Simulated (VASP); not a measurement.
Here is a VASP 6.6.1 calculation.

The input INCAR:

```
ALGO = Normal
EDIFF = 1E-8
ENCUT = 500
GGA = PS
GGA_COMPAT = F
IBRION = 6
ISIF = 3
ISMEAR = 0
LASPH = T
LCHARG = F
LREAL = F
LWAVE = F
NELM = 120
NFREE = 2
NSW = 1
POTIM = 0.015
PREC = Accurate
SIGMA = 0.01
```

Contents of KPOINTS:

```
k-points
0
Gamma
  6 6 6
```

POSCAR

```
CsCl
1.0
    3.6369583661      0.0000000000      0.0000000000
    0.0000000000      3.6369583661      0.0000000000
    0.0000000000      0.0000000000      3.6369583661
Cs Cl
1 1
Direct
    0.0000000000      0.0000000000      0.0000000000
    0.5000000000      0.5000000000      0.5000000000
```

Potentials or basis: VASP PAW PBE potentials, release 64 (Cs_sv, Cl).

Run with:

```console
$ cat potpaw_PBE.64/Cs_sv/POTCAR potpaw_PBE.64/Cl/POTCAR > POTCAR
$ mpirun -np 1 vasp_std > vasp.out
```

Question: What does it give for the elastic constants C11, C12, C44?

Answer: 111, 72, 56 GPa.

Question: Estimate the Voigt bulk modulus.

Answer: 85 GPa.

Question: What does it give for the highest phonon frequency at Γ, LO-TO splitting left out?

Answer: 205 cm⁻¹.

Phonon frequencies in cm⁻¹ (negative: imaginary):
```csv
q point,frequencies
"(0.000, 0.000, 0.000)",0 0 0 205 205 205
```

On the elastic constants: the cell is under a pressure of 15.4 GPa, the mean of the first three numbers on the first "in kB" line of OUTCAR. With IBRION = 6, VASP's tables follow a convention in which the nine constants of the upper-left block (C11, C12, …, C33) lack the cell's pressure, while stability, moduli and sound speeds follow from the slopes of stress against strain, which include it. So 15.4 GPa was added to those nine, and the others, such as C44, are unchanged. That makes C11 111 GPa in place of 95, and the Voigt bulk modulus 85 GPa in place of 70.

Caveat: the cell is under stress, which shifts elastic constants; the PAW data sets were made with another functional, which shifts forces and pressure a little.

Time and hardware: the PBEsol elastic-constant run behind this (2 atoms in its input) needed 4.1 min on one MPI rank of virtual AMD Turin. The host was shared with other jobs, which can slow a run.
